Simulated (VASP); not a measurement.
Here is a VASP 6.6.1 calculation.

File INCAR:

```
  PREC = Accurate
  ENCUT = 520
  EDIFF = 1E-6
  ISMEAR = 0
  SIGMA = 0.15
  LREAL = Auto
  LASPH = T
  NELM = 80
  ALGO = Normal
  ISIF = 2
  LWAVE = F
  LCHARG = T
  GGA = PE
  LELF = T
  LVHAR = T
  NBANDS = 68
```

Contents of KPOINTS:

```
Automatic mesh
0
Gamma
  2 2 2
```

POSCAR

```
Al
1.0
    8.1000000000      0.0000000000      0.0000000000
    0.0000000000      8.1000000000      0.0000000000
    0.0000000000      0.0000000000      8.1000000000
Al
31
Direct
    0.5002851732      0.0005930383     -0.0008070767
    0.7489737081      0.2493492035     -0.0005839431
    0.7484537177      0.0005798917      0.2514006607
    0.0000772677      0.0004407555     -0.0004522916
    0.2512546921      0.2493477072     -0.0004729282
    0.5000422676      0.5003682759     -0.0005770297
    0.7489376409      0.7517460595     -0.0005965816
    0.2520320388      0.0006549654      0.2512513751
    0.5001855029      0.2487619737      0.2513480777
    0.7489365264      0.5006199726      0.2504247981
    0.5000589875      0.0004158535      0.4993743506
    0.7483460370      0.2486376298      0.4994282391
    0.7483523189      0.0004801553      0.7475676572
    0.2512828916      0.7517631555     -0.0006188271
    0.0003565268      0.2495582629      0.2504281875
    0.2512564707      0.5005582005      0.2503860536
    0.5000737629      0.7523723728      0.2511827380
    0.0001864821      0.0005769501      0.4994454354
    0.2519901501      0.2486600525      0.4993949444
    0.5001927050      0.5006798795      0.4992883494
    0.7482354258      0.7523580251      0.4993010428
    0.2520763166      0.0005238450      0.7477848453
    0.5001619483      0.2487762956      0.7475542720
    0.7489440349      0.5006412476      0.7484033997
    0.0000960567      0.7516862332      0.2505168237
    0.0001912811      0.5005463991      0.4994539935
    0.2519995629      0.7524257520      0.4992232095
    0.0001716191      0.2492429483      0.7484625702
    0.2513122076      0.5006564211      0.7482779088
    0.4999819529      0.7523496699      0.7475970170
    0.0001610260      0.7516882076      0.7482773285
```

Potentials or basis: VASP PAW PBE potentials, release 64 (Al).

Run with:

```sh
$ cat potpaw_PBE.64/Al/POTCAR > POTCAR
$ mpirun -np 1 vasp_std > vasp.out
```

(1) Estimate the largest force.

(2) What does it give for the band gap on the k mesh?

(3) Predict the pressure.

Answers

(1) 0.013 eV/Å.

(2) zero (an odd number of electrons rules out a gap without spin polarisation).

(3) -0.6 GPa.

Caveat: the k points lie up to 0.39 Å⁻¹ apart, too coarse for converged energies and pressures of a metal.

The PBE single point behind this (31 atoms in its input) took 6.8 min on one MPI rank of virtual AMD Turin. The host was shared with other jobs.
